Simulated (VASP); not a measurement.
# Rh (Fm-3m) in VASP: notebook

The runs below take Rh through single point, with PBE.

All numbers are computed with VASP 6.6.1; they aren't measurements. Logs are shortened: lines on timing, memory, paths and dates and some standing lists are left out, and cuts for length are marked.

## Step 1: The cell of the first run

The structure is cubic, space group Fm-3m (No. 225). Conventional cell: a = 3.752 Å, b = 3.752 Å, c = 3.752 Å, α = 90.00°, β = 90.00°, γ = 90.00°. Rh (site symmetry m-3m) has 12 Rh at 2.65 Å within 3.5 Å.

## Step 2: Single point, PBE, collinear spin, ferromagnetic start (13.20 Å³/atom)

Input file INCAR:

```
SYSTEM = Rh
  PREC = Accurate
  ENCUT = 520
  EDIFF = 1E-6
  ISMEAR = 0
  SIGMA = 0.15
  LREAL = .False.
  LASPH = .True.
  NELM = 150
  ALGO = Fast
  ISIF = 2
  LWAVE = .False.
  LCHARG = .False.
  ISPIN = 2
  MAGMOM = 0.25
  LORBIT = 11
  NUPDOWN = 0.25
  LMAXMIX = 4
  GGA = PE
  NBANDS = 18
```

Input file KPOINTS:

```
Automatic mesh
0
Gamma
  22 22 22
  0 0 0
```

Input file POSCAR:

```
Rh
1.0
    0.0000000000      1.8759669087      1.8759669087
    1.8759669087      0.0000000000      1.8759669087
    1.8759669087      1.8759669087      0.0000000000
Rh
1
Direct
    0.0000000000      0.0000000000      0.0000000000
```

Potentials or basis: VASP PAW PBE potentials, release 64 (Rh_pv).

On the command line:

```sh
$ cat potpaw_PBE.64/Rh_pv/POTCAR > POTCAR
$ mpirun -np 1 vasp_std > vasp.out
```

OUTCAR:

```text
SYSTEM = Rh
   PREC = Accurate
   ENCUT = 520
   EDIFF = 1E-6
   ISMEAR = 0
   LREAL = .False.
   LASPH = .True.
   NELM = 150
   ISIF = 2
   ISPIN = 2
   LORBIT = 11
   NUPDOWN = 0.25
   GGA = PE

 ion  position               nearest neighbor table
   1  0.000  0.000  0.000-

  LATTYP: Found a face centered cubic cell.
 ALAT       =     3.7519338174

  Lattice vectors:

 A1 = (   0.0000000000,   1.8759669087,   1.8759669087)
 A2 = (   1.8759669087,   0.0000000000,   1.8759669087)
 A3 = (   1.8759669087,   1.8759669087,   0.0000000000)

Analysis of symmetry for initial positions (statically):
=====================================================================
 Subroutine PRICEL returns:
 Original cell was already a primitive cell.

 Routine SETGRP: Setting up the symmetry group for a
 face centered cubic supercell.

 Subroutine GETGRP returns: Found 48 space group operations
 (whereof 48 operations were pure point group operations)
 out of a pool of 48 trial point group operations.

The static configuration has the point symmetry O_h .

Analysis of symmetry for dynamics (positions and initial velocities):
=====================================================================
 Subroutine PRICEL returns:
 Original cell was already a primitive cell.

 Routine SETGRP: Setting up the symmetry group for a
 face centered cubic supercell.

 Subroutine GETGRP returns: Found 48 space group operations
 (whereof 48 operations were pure point group operations)
 out of a pool of 48 trial point group operations.

The dynamic configuration has the point symmetry O_h .

Analysis of structural, dynamic, and magnetic symmetry:
=====================================================================
 Subroutine PRICEL returns:
 Original cell was already a primitive cell.

 Routine SETGRP: Setting up the symmetry group for a
 face centered cubic supercell.

 Subroutine GETGRP returns: Found 48 space group operations
 (whereof 48 operations were pure point group operations)
 out of a pool of 48 trial point group operations.

The overall configuration has the point symmetry O_h .

 Subroutine INISYM returns: Found 48 space group operations
 (whereof 48 operations are pure point group operations),
 and found     1 'primitive' translations

----------------------------------------------------------------------------------------

                                     Primitive cell

[... 94 lines left out ...]
   ISIF   =      2    stress and relaxation
   ISYM   =      2    0-nonsym 1-usesym 2-fastsym
   POTIM  = 0.5000    time-step for ionic-motion
   TEBEG  =    0.0;   TEEND  =   0.0 temperature during run
   PSTRESS=    0.0 pullay stress
   NELECT =      15.0000    total number of electrons
   NUPDOWN=       0.2500    fix difference up-down
   EMIN   =  10.00;   EMAX   =-10.00  energy-range for DOS
   EFERMI =   0.00;   METHOD = LEGACY
   ISMEAR =     0;   SIGMA  =   0.15  broadening in eV -4-tet -1-fermi 0-gaus
   EFERMI_NEDOS =   21; number of points for ismear=-14 and -15
   IALGO  =     68    algorithm
   IMIX   =      4    mixing-type and parameters
     AMIX     =   0.40;   BMIX     =  1.00
     AMIX_MAG =   1.60;   BMIX_MAG =  1.00
  volume/ion in A,a.u.               =      13.20        89.10
  Fermi-wavevector in a.u.,A,eV,Ry     =   1.708192  3.228015 39.700722  2.917921
  Thomas-Fermi vector in A             =   2.786906
   LORBIT       =     11    0 simple, 1 ext, 2 COOP (PROOUT), +10 PAW based schemes
   GGA     = PE    functional components
   LHFCALC =     F    Hartree Fock is set to
   AEXX    =    0.0000 exact exchange contribution
   IVDW    =     0    specifies the selected vdW correction
   LEPSILON=     F    determine dielectric tensor
   LRPA    =     F    only Hartree local field effects (RPA)
 spin polarized calculation
 RMM-DIIS sequential band-by-band and
 Gauss-broadening in eV      SIGMA  =   0.15
  energy-cutoff  :      520.00
  volume of cell :       13.20
 maximum number of plane-waves:       366
   NGX =  9   NGY =  9   NGZ =  9

 number of electron      15.0000001 magnetization       0.2500000

 Free energy of the ion-electron system (eV)
  ---------------------------------------------------
  ext. energy  EPLUGINS =         0.00000000
  ---------------------------------------------------
  free energy    TOTEN  =        -7.20587244 eV

  energy without entropy =       -7.19231965  energy(sigma->0) =       -7.19909604

 E-fermi :  12.5413     XC(G=0): -14.2937

 val. band max:       12.7569625425   @ k =  -0.3182   0.0455   0.0000
 cond. band min:      12.5511007014   @ k =   0.5000   0.3636   0.0000
 fundamental gap:     -0.2058618411
 Fermi energy:        12.7594246760

 spin component 1

 k-point     1 :       0.0000    0.0000    0.0000
  band No.  band energies     occupation
      1     -33.8862      1.00000
      2     -33.8862      1.00000
      3     -33.8862      1.00000
      4       4.3839      1.00000
      5       9.3043      1.00000
      6       9.3043      1.00000
[... 493 lines left out ...]
     17      45.5378      0.00000
     18      52.2034      0.00000

 [... further k-points ...]

 spin component 2

 k-point     1 :       0.0000    0.0000    0.0000
  band No.  band energies     occupation
      1     -33.6793      1.00000
      2     -33.6793      1.00000
      3     -33.6793      1.00000
      4       4.4214      1.00000
      5       9.4735      1.00000
      6       9.4735      1.00000
[... 493 lines left out ...]
     17      45.5761      0.00000
     18      52.3234      0.00000

 [... further k-points ...]
[... 5 lines left out ...]
  --------------------------------------------------------------------------------------
  -------------------------------------------------------------------------------------
  Total        1.5909435      1.5909435      1.5909435      0.0000000     -0.0000000      0.0000000
  in kB      193.0455636    193.0455636    193.0455636      0.0000000     -0.0000000      0.0000000
  external PRESSURE =     193.0455636 kB  Pullay stress =       0.0000000 kB

 VOLUME and BASIS-vectors are now :
 -----------------------------------------------------------------------------
  energy-cutoff  :      520.00
  volume of cell :       13.20
      direct lattice vectors                 reciprocal lattice vectors
     0.000000000  1.875966909  1.875966909    -0.266529222  0.266529222  0.266529222
     1.875966909  0.000000000  1.875966909     0.266529222 -0.266529222  0.266529222
     1.875966909  1.875966909  0.000000000     0.266529222  0.266529222 -0.266529222

 POSITION                                       TOTAL-FORCE (eV/Angst)
 -----------------------------------------------------------------------------------
      0.00000      0.00000      0.00000         0.000000      0.000000      0.000000
 -----------------------------------------------------------------------------------
    total drift:                               -0.000000     -0.000000     -0.000000

  FREE ENERGIE OF THE ION-ELECTRON SYSTEM (eV)
  ---------------------------------------------------
  free  energy   TOTEN  =        -7.2058724364 eV

  energy  without entropy=       -7.1923196460  energy(sigma->0) =       -7.19909604

 total charge

# of ion       s       p       d       tot
------------------------------------------
    1        0.431   6.327   7.108  13.866

 magnetization (x)

# of ion       s       p       d       tot
------------------------------------------
    1       -0.000   0.001   0.247   0.248
```

OSZICAR:

```text
N       E                     dE             d eps       ncg     rms          rms(c)
DAV:   1     0.133122207688E+03    0.13312E+03   -0.79280E+03 23794   0.900E+02
DAV:   2    -0.513425334024E+01   -0.13826E+03   -0.13088E+03 25232   0.299E+02
DAV:   3    -0.768323054536E+01   -0.25490E+01   -0.25368E+01 26786   0.428E+01
DAV:   4    -0.769110746116E+01   -0.78769E-02   -0.78763E-02 25946   0.241E+00
DAV:   5    -0.769114840763E+01   -0.40946E-04   -0.40947E-04 25686   0.156E-01    0.114E+01
RMM:   6    -0.722963285082E+01    0.46152E+00   -0.42670E-01 26594   0.538E+00    0.426E+00
RMM:   7    -0.720948919664E+01    0.20144E-01   -0.24271E-02 25853   0.141E+00    0.188E+00
RMM:   8    -0.720541671170E+01    0.40725E-02   -0.36471E-03 29221   0.545E-01    0.480E-01
RMM:   9    -0.720589605757E+01   -0.47935E-03   -0.25565E-04 29192   0.160E-01    0.831E-02
RMM:  10    -0.720587077422E+01    0.25283E-04   -0.44176E-05 29907   0.684E-02    0.130E-02
RMM:  11    -0.720587202290E+01   -0.12487E-05   -0.74255E-06 28569   0.287E-02    0.770E-03
RMM:  12    -0.720587243644E+01   -0.41354E-06   -0.10040E-06 22167   0.999E-03
   1 F= -.72058724E+01 E0= -.71990960E+01  d E =-.135528E-01  mag=     0.2500
```

It took 74 s on 1 thread of AMD EPYC 9R45 (Zen 5), shared host; peak memory 0.19 GiB.

What came out:

| Item | Value |
| --- | --- |
| Free energy | -7.2059 eV |
| Pressure | 19.3 GPa |
| Net moment | 0.25 μB per cell |
| Site moments | Rh +0.25 μB |
| Valence electrons inside the program's atomic spheres | Rh 13.87 |

Caveat: the cell stands under pressure; the total moment is fixed, so each spin has its own Fermi level and the state may be an excited one.

## Step 3: Single point, PBE, collinear spin, ferromagnetic start (13.20 Å³/atom)

Input file INCAR:

```
SYSTEM = Rh
PREC = Accurate
ENCUT = 520
EDIFF = 1E-6
ISMEAR = 0
SIGMA = 0.15
LREAL = .FALSE.
LASPH = .TRUE.
NELM = 150
ALGO = Normal
ISIF = 2
LWAVE = .FALSE.
LCHARG = .FALSE.
ISPIN = 2
MAGMOM = 0.5
LORBIT = 11
NUPDOWN = 0.5
LMAXMIX = 4
GGA = PE
NBANDS = 18
```

Input file KPOINTS:

```
Automatic mesh
0
G
  22 22 22
  0 0 0
```

POSCAR is that of step 2.

Potentials or basis: VASP PAW PBE potentials, release 64 (Rh_pv).

On the command line:

```sh
$ cat potpaw_PBE.64/Rh_pv/POTCAR > POTCAR
$ mpirun -np 1 vasp_std > vasp.out
```

Wall time 63 s (1 thread of AMD EPYC 9R45 (Zen 5), shared host); peak memory 0.19 GiB.

It converged, with:

| Item | Value |
| --- | --- |
| Free energy | -7.1650 eV |
| Pressure | 20.9 GPa |
| Net moment | 0.50 μB per cell |
| Site moments | Rh +0.49 μB |
| Valence electrons inside the program's atomic spheres | Rh 13.87 |

Caveat: the cell stands under pressure; the total moment is fixed, so each spin has its own Fermi level and the state may be an excited one.

## Step 4: Single point, PBE, collinear spin, ferromagnetic start (13.20 Å³/atom)

Input file INCAR:

```
SYSTEM = Rh
ALGO     = Normal         ! electronic algorithm
EDIFF    = 1E-6           ! SCF threshold, eV
ENCUT    = 520            ! plane-wave cutoff, eV
GGA      = PE             ! functional
ISIF     = 2              ! what is computed and relaxed
ISMEAR   = 0              ! smearing method
ISPIN    = 2              ! spin polarisation
LASPH    = .TRUE.         ! aspherical terms in the spheres
LCHARG   = .TRUE.         ! write CHGCAR
LELF     = .TRUE.         ! ELF
LMAXMIX  = 4              ! l up to which the mixer works
LORBIT   = 11             ! projections on sites
LREAL    = .FALSE.        ! projectors in reciprocal space
LVHAR    = .TRUE.       
LWAVE    = .FALSE.        ! write WAVECAR
MAGMOM   = 0.75           ! initial moments
NBANDS   = 18             ! bands
NELM     = 150            ! most SCF steps
NUPDOWN  = 0.75           ! fixed moment
PREC     = Accurate       ! precision mode
SIGMA    = 0.15           ! smearing width, eV
```

Input file KPOINTS:

```
k-points
0
G
  22 22 22
  0 0 0
```

POSCAR is that of step 3.

On the command line:

```sh
$ cat potpaw_PBE.64/Rh_pv/POTCAR > POTCAR
$ mpirun -np 1 vasp_std > vasp.out
```

It took 65 s on 1 thread of AMD EPYC 9R45 (Zen 5), shared host; peak memory 0.19 GiB.

The run converged. Its results:

| Quantity | Value |
| --- | --- |
| Free energy | -7.1006 eV |
| Pressure | 23.6 GPa |
| Net moment | 0.75 μB per cell |
| Site moments | Rh +0.74 μB |
| Valence electrons inside the program's atomic spheres | Rh 13.87 |

Caveat: the cell stands under pressure; the total moment is fixed, so each spin has its own Fermi level and the state may be an excited one.

## Step 5: Single point, PBE, collinear spin, ferromagnetic start (13.20 Å³/atom)

Input file INCAR:

```
ALGO     = Fast           # electronic algorithm
EDIFF    = 1E-6           # SCF threshold, eV
ENCUT    = 520            # plane-wave cutoff, eV
GGA      = PE             # functional
ISIF     = 2              # what is computed and relaxed
ISMEAR   = 0              # smearing method
ISPIN    = 2              # spin polarisation
LASPH    = T              # aspherical terms in the spheres
LCHARG   = T              # write CHGCAR
LELF     = T              # ELF
LMAXMIX  = 4              # l up to which the mixer works
LORBIT   = 11             # projections on sites
LREAL    = F              # projectors in reciprocal space
LVHAR    = T            
LWAVE    = F              # write WAVECAR
MAGMOM   = 1              # initial moments
NBANDS   = 18             # bands
NELM     = 150            # most SCF steps
NUPDOWN  = 1.0            # fixed moment
PREC     = Accurate       # precision mode
SIGMA    = 0.15           # smearing width, eV
```

Input file KPOINTS:

```
k-points
0
Gamma
  22 22 22
```

POSCAR is that of step 4.

On the command line:

```sh
$ cat potpaw_PBE.64/Rh_pv/POTCAR > POTCAR
$ mpirun -np 1 vasp_std > vasp.out
```

Run time: 74 s. Hardware: 1 thread of AMD EPYC 9R45 (Zen 5), shared host; peak memory 0.19 GiB.

Results (log left out):

| Item | Value |
| --- | --- |
| Free energy | -7.0172 eV |
| Pressure | 26.9 GPa |
| Net moment | 1.00 μB per cell |
| Site moments | Rh +0.99 μB |
| Valence electrons inside the program's atomic spheres | Rh 13.87 |

Caveat: the cell stands under pressure; the total moment is fixed, so each spin has its own Fermi level and the state may be an excited one.

## Step 6: Single point, PBE, collinear spin, ferromagnetic start (13.20 Å³/atom)

Input file INCAR:

```
PREC = Accurate ; ENCUT = 520
EDIFF = 1E-6 ; ISMEAR = 0
SIGMA = 0.15 ; LREAL = False
LASPH = True ; NELM = 150
ALGO = Normal ; ISIF = 2
LWAVE = False ; LCHARG = True
ISPIN = 2 ; MAGMOM = 0.375
LORBIT = 11 ; NUPDOWN = 0.375
LMAXMIX = 4 ; GGA = PE
LELF = True ; LVHAR = True
NBANDS = 18
```

Input file KPOINTS:

```
Automatic mesh
0
Gamma
  22 22 22
```

POSCAR is that of step 5.

Potentials or basis: VASP PAW PBE potentials, release 64 (Rh_pv).

On the command line:

```sh
$ cat potpaw_PBE.64/Rh_pv/POTCAR > POTCAR
$ mpirun -np 1 vasp_std > vasp.out
```

It took 62 s on 1 thread of AMD EPYC 9R45 (Zen 5), shared host; peak memory 0.19 GiB.

It converged, with:

```yaml
Free_energy: -7.1888 eV
Pressure: 20.0 GPa
Net_moment: 0.38 μB per cell
Site_moments: Rh +0.37 μB
Valence_electrons_inside_the_program's_atomic_spheres: Rh 13.87
```

Caveat: the cell stands under pressure; the total moment is fixed, so each spin has its own Fermi level and the state may be an excited one.

## Step 7: Summary

| fixed moment (μB) | pressure (GPa) | moment (μB) |
| --- | --- | --- |
| 0.25 | 19.3 | 0.25 |
| 0.5 | 20.9 | 0.50 |
| 0.75 | 23.6 | 0.75 |
| 1.0 | 26.9 | 1.00 |
| 0.375 | 20.0 | 0.38 |

Alike in all rows: task single point; level PBE; potentials or basis VASP PAW PBE potentials, release 64 (Rh_pv); spin collinear, ferromagnetic start; cell as given; k mesh 22 × 22 × 22; cutoff (eV) 520; smearing gaussian 0.15 eV.

Caveats: the cell stands under pressure; the total moment is fixed, so each spin has its own Fermi level and the state may be an excited one.

Total energies depend on the potentials used, so only differences within one code and one set of settings carry meaning.
